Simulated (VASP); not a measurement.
# SiGe5C6 (P3m1) in VASP: notebook, part 2 of 2

VASP 6.6.1. The steps go on from the part before.

### 5 Single point, PBE

The input, INCAR:

```
SYSTEM = SiGe5C6
PREC = Accurate
ENCUT = 600
EDIFF = 1E-6
ISMEAR = 0
SIGMA = 0.02
LREAL = .FALSE.
LASPH = .TRUE.
NELM = 120
ALGO = Normal
ISIF = 2
LWAVE = .FALSE.
LCHARG = .TRUE.
GGA = PE
LELF = .TRUE.
LVHAR = .TRUE.
NBANDS = 61
GGA_COMPAT = .FALSE.
```

The input, KPOINTS:

```
Automatic mesh
0
G
  12 12 2
  0 0 0
```

The input, POSCAR:

```
SiGe5C6
1.0
    3.2218879763      0.0000000000      0.0000000000
   -1.6109439881      2.7902368356      0.0000000000
    0.0000000000      0.0000000000     15.9075259961
Si Ge C
1 5 6
Direct
    0.6666666667      0.3333333333      0.5023973912
    0.3333333333      0.6666666667      0.0015300451
    0.3333333333      0.6666666667      0.3382527938
    0.3333333333      0.6666666667      0.6650626741
    0.6666666667      0.3333333333      0.1697965944
    0.6666666667      0.3333333333      0.8332618709
    0.3333333333      0.6666666667      0.1273333476
    0.3333333333      0.6666666667      0.4650099342
    0.3333333333      0.6666666667      0.7908075303
    0.6666666667      0.3333333333      0.2956119248
    0.6666666667      0.3333333333      0.6218679093
    0.6666666667      0.3333333333      0.9590679644
```

Potentials or basis: VASP PAW PBE potentials, release 64 (Si, Ge_d, C).

Command:

```bash
cat potpaw_PBE.64/Si/POTCAR potpaw_PBE.64/Ge_d/POTCAR potpaw_PBE.64/C/POTCAR > POTCAR
mpirun -np 1 vasp_std > vasp.out
```

OUTCAR:

```text
SYSTEM = SiGe5C6
   PREC = Accurate
   ENCUT = 600
   EDIFF = 1E-6
   ISMEAR = 0
   LREAL = .FALSE.
   LASPH = .TRUE.
   NELM = 120
   ISIF = 2
   GGA = PE

 ion  position               nearest neighbor table
   1  0.667  0.333  0.502-  11 1.90   8 1.95   8 1.95   8 1.95
   2  0.333  0.667  0.002-  12 1.98  12 1.98  12 1.98   7 2.00
   3  0.333  0.667  0.338-  10 1.98  10 1.98  10 1.98   8 2.02
   4  0.333  0.667  0.665-  11 1.98  11 1.98  11 1.98   9 2.00
   5  0.667  0.333  0.170-   7 1.98   7 1.98   7 1.98  10 2.00
   6  0.667  0.333  0.833-   9 1.98   9 1.98   9 1.98  12 2.00
   7  0.333  0.667  0.127-   5 1.98   5 1.98   5 1.98   2 2.00
   8  0.333  0.667  0.465-   1 1.95   1 1.95   1 1.95   3 2.02
   9  0.333  0.667  0.791-   6 1.98   6 1.98   6 1.98   4 2.00
  10  0.667  0.333  0.296-   3 1.98   3 1.98   3 1.98   5 2.00
  11  0.667  0.333  0.622-   1 1.90   4 1.98   4 1.98   4 1.98
  12  0.667  0.333  0.959-   2 1.98   2 1.98   2 1.98   6 2.00

  LATTYP: Found a hexagonal cell.
 ALAT       =     3.2218879763
 C/A-ratio  =     4.9373305693

  Lattice vectors:

 A1 = (   3.2218879763,   0.0000000000,   0.0000000000)
[... 1742 lines left out ...]

------------------------ aborting loop because EDIFF is reached ----------------------------------------

  FORCE on cell =-STRESS in cart. coord.  units (eV):
  Direction    XX          YY          ZZ          XY          YZ          ZX
  --------------------------------------------------------------------------------------
  -------------------------------------------------------------------------------------
  Total       -0.2155923     -0.2155923     -0.2078519     -0.0000000      0.0000000     -0.0000000
  in kB       -2.4154039     -2.4154039     -2.3286833     -0.0000000      0.0000000     -0.0000000
  external PRESSURE =      -2.3864970 kB  Pullay stress =       0.0000000 kB

 VOLUME and BASIS-vectors are now :
 -----------------------------------------------------------------------------
  energy-cutoff  :      600.00
  volume of cell :      143.01
      direct lattice vectors                 reciprocal lattice vectors
     3.221887976  0.000000000  0.000000000     0.310377023  0.179196258  0.000000000
    -1.610943988  2.790236836  0.000000000     0.000000000  0.358392516  0.000000000
     0.000000000  0.000000000 15.907525996     0.000000000  0.000000000  0.062863326

 POSITION                                       TOTAL-FORCE (eV/Angst)
 -----------------------------------------------------------------------------------
      1.61094      0.93008      7.99190        -0.000000     -0.000000      0.005648
     -0.00000      1.86016      0.02434         0.000000     -0.000000     -0.006846
     -0.00000      1.86016      5.38077        -0.000000     -0.000000     -0.010135
     -0.00000      1.86016     10.57950         0.000000     -0.000000     -0.002446
      1.61094      0.93008      2.70104        -0.000000     -0.000000     -0.008877
      1.61094      0.93008     13.25513        -0.000000      0.000000     -0.004991
     -0.00000      1.86016      2.02556        -0.000000      0.000000      0.008803
     -0.00000      1.86016      7.39716         0.000000     -0.000000     -0.012137
     -0.00000      1.86016     12.57979         0.000000     -0.000000      0.005075
      1.61094      0.93008      4.70245        -0.000000      0.000000      0.006630
      1.61094      0.93008      9.89238        -0.000000     -0.000000      0.012528
      1.61094      0.93008     15.25640         0.000000     -0.000000      0.006747
 -----------------------------------------------------------------------------------
    total drift:                               -0.000001     -0.000002      0.001420

  FREE ENERGIE OF THE ION-ELECTRON SYSTEM (eV)
  ---------------------------------------------------
  free  energy   TOTEN  =       -79.2274618934 eV

  energy  without entropy=      -79.2274618934  energy(sigma->0) =      -79.22746189
```

OSZICAR:

```text
N       E                     dE             d eps       ncg     rms          rms(c)
DAV:   1     0.134916879877E+04    0.13492E+04   -0.45147E+04  6154   0.450E+03
DAV:   2     0.222631483804E+03   -0.11265E+04   -0.10671E+04  4636   0.119E+03
DAV:   3    -0.580293573961E+02   -0.28066E+03   -0.26757E+03  4975   0.286E+02
DAV:   4    -0.873438616859E+02   -0.29315E+02   -0.28812E+02  5601   0.974E+01
DAV:   5    -0.886995495036E+02   -0.13557E+01   -0.13460E+01  5712   0.207E+01    0.172E+01
DAV:   6    -0.792757034356E+02    0.94238E+01   -0.26966E+01  6553   0.274E+01    0.668E+00
DAV:   7    -0.792637545708E+02    0.11949E-01   -0.35855E+00  6368   0.729E+00    0.366E+00
DAV:   8    -0.792299980344E+02    0.33757E-01   -0.27873E-01  6343   0.638E+00    0.105E+00
DAV:   9    -0.792259674837E+02    0.40306E-02   -0.55342E-02  6416   0.367E+00    0.220E-01
DAV:  10    -0.792267814882E+02   -0.81400E-03   -0.85998E-03  6892   0.174E+00    0.137E-01
DAV:  11    -0.792274725767E+02   -0.69109E-03   -0.34710E-03  5488   0.625E-01    0.441E-02
DAV:  12    -0.792274413894E+02    0.31187E-04   -0.60330E-04  6152   0.560E-01    0.174E-02
DAV:  13    -0.792274599115E+02   -0.18522E-04   -0.11326E-04  6008   0.233E-01    0.738E-03
DAV:  14    -0.792274616552E+02   -0.17437E-05   -0.23565E-05  5976   0.754E-02    0.448E-03
DAV:  15    -0.792274618934E+02   -0.23819E-06   -0.48276E-06  4552   0.344E-02
   1 F= -.79227462E+02 E0= -.79227462E+02  d E =-.136486E-29
```

It took 9.4 min on 1 thread of Oxide Virtual Turin-like, shared host; peak memory 0.47 GiB.

What came out:

| Property | Result |
| --- | --- |
| Free energy | -79.2275 eV |
| Pressure | -0.2 GPa |
| Largest force | 0.013 eV/Å |
| Band gap on the k mesh | 2.14 eV (least direct gap 3.01 eV) |

Forces in eV/Å, atoms in the order of the input:
```
Si   0.000  0.000  0.006
Ge   0.000  0.000 -0.007
Ge   0.000  0.000 -0.010
Ge   0.000  0.000 -0.002
Ge   0.000  0.000 -0.009
Ge   0.000  0.000 -0.005
C    0.000  0.000  0.009
C    0.000  0.000 -0.012
C    0.000  0.000  0.005
C    0.000  0.000  0.007
C    0.000  0.000  0.013
C    0.000  0.000  0.007
```

Levels at points of the mesh, in eV from the valence-band top:
| k point | band 47 | band 48 | band 49 | band 50 | band 51 | band 52 |
| --- | --- | --- | --- | --- | --- | --- |
| (0.00, 0.00, 0.00) | -0.23 | 0.00 | 0.00 | 3.01 | 3.40 | 3.49 |
| (0.50, 0.00, 0.00) | -2.17 | -2.12 | -1.47 | 2.14 | 2.46 | 2.63 |
| (0.00, 0.00, 0.50) | -0.20 | -0.06 | -0.06 | 3.08 | 3.17 | 3.93 |
| (0.50, 0.00, 0.50) | -2.57 | -1.69 | -1.65 | 2.23 | 2.61 | 2.65 |

### 6 Overview

| task | cell | k mesh | smearing | gap on the mesh (eV) | pressure (GPa) | largest force (eV/Å) |
| --- | --- | --- | --- | --- | --- | --- |
| single point | a = 3.223, b = 3.223, c = 15.913 Å, angles 90.0, 90.0, 120.0°, 12 atoms, atomic positions A | 6 × 6 × 1 | gaussian 0.1 eV | 2.13 | -0.5 | 0.02 |
| single point | a = 3.536, b = 3.536, c = 17.409 Å, angles 90.0, 90.0, 120.0°, 12 atoms, atomic positions B | 6 × 6 × 1 | gaussian 0.1 eV | 0.73 | -26.4 | 1.08 |
| relaxation of cell and atoms | relaxed from a = 3.536, b = 3.536, c = 17.409 Å, angles 90.0, 90.0, 120.0°, 12 atoms, atomic positions B | 6 × 6 × 1 | gaussian 0.1 eV | 2.14 | 0.1 | 0.02 |
| single point | a = 3.222, b = 3.222, c = 15.908 Å, angles 90.0, 90.0, 120.0°, 12 atoms, atomic positions C | 12 × 12 × 2 | gaussian 0.02 eV | 2.14 | -0.2 | 0.01 |

Alike in all rows: level PBE; potentials or basis VASP PAW PBE potentials, release 64 (Si, Ge_d, C); no spin polarisation; cutoff (eV) 600.

Caveats: the cell stands under tension (at least some runs); semilocal functionals underestimate gaps, and a narrow one can read as zero (at least some runs); forces of over 1 eV/Å act on the atoms, so gaps and moduli don't describe the material at rest (at least some runs).

Absolute energies hang on the potentials; compare differences alone.
